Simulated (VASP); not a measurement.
Wanted: the native input for a VASP 6.6.1 run.

```
Task                   : single point
Functional             : PBE
Potentials or basis    : VASP PAW PBE potentials, release 64 (B, N)
Cutoff                 : 600 eV
k mesh                 : 6 × 6 × 10
Occupations            : gaussian, width 0.05 eV
Spin                   : no spin polarisation
Dipole correction      : no
Further INCAR settings : ALGO = Normal; EDIFF = 1e-06; NBANDS = 26
```

The structure of BN lies in POSCAR:

```
BN
1.0
    4.4226829661      0.0000000000     -0.3095878076
    0.0000000000      4.4226829661      0.0000000000
   -0.1784435456      0.0000000000      2.5491935092
B N
4 4
Direct
    0.1742811368      0.8257188632      0.5000000000
    0.3257188632      0.3257188632      0.0000000000
    0.6742811368      0.6742811368      0.0000000000
    0.8257188632      0.1742811368      0.5000000000
    0.8126115048      0.8126115048      0.5000000000
    0.3126115048      0.6873884952      0.0000000000
    0.6873884952      0.3126115048      0.0000000000
    0.1873884952      0.1873884952      0.5000000000
```

This cell differs from its parent crystal: engineering shear strain xz -0.1400, normal strain along z +0.0000.

The input as run:

INCAR

```
SYSTEM = BN
PREC = Accurate
ENCUT = 600
EDIFF = 1E-6
ISMEAR = 0
SIGMA = 0.05
LREAL = .FALSE.
LASPH = .TRUE.
NELM = 120
ALGO = Normal
ISIF = 2
LWAVE = .FALSE.
LCHARG = .FALSE.
GGA = PE
NBANDS = 26
GGA_COMPAT = .FALSE.
```

KPOINTS

```
regular mesh
0
G
  6 6 10
  0 0 0
```

Potentials or basis: VASP PAW PBE potentials, release 64 (B, N).

Command:

```bash
$ cat potpaw_PBE.64/B/POTCAR potpaw_PBE.64/N/POTCAR > POTCAR
$ mpirun -np 1 vasp_std > vasp.out
```

It gave:

The pressure is 4.9 GPa and the largest force is 1.017 eV/Å. The band gap on the k mesh is 4.48 eV (least direct gap 5.51 eV).

Caveat: the cell differs from its parent crystal (engineering shear strain xz -0.1400, normal strain along z +0.0000); the stress differs along the axes, from 2 to 7 GPa; forces of over 1 eV/Å act on the atoms, so gaps and moduli don't describe the material at rest.

Run time: 3.9 min on 1 thread of Intel Xeon 8259CL, with other jobs on the host, peak memory 0.27 GiB.
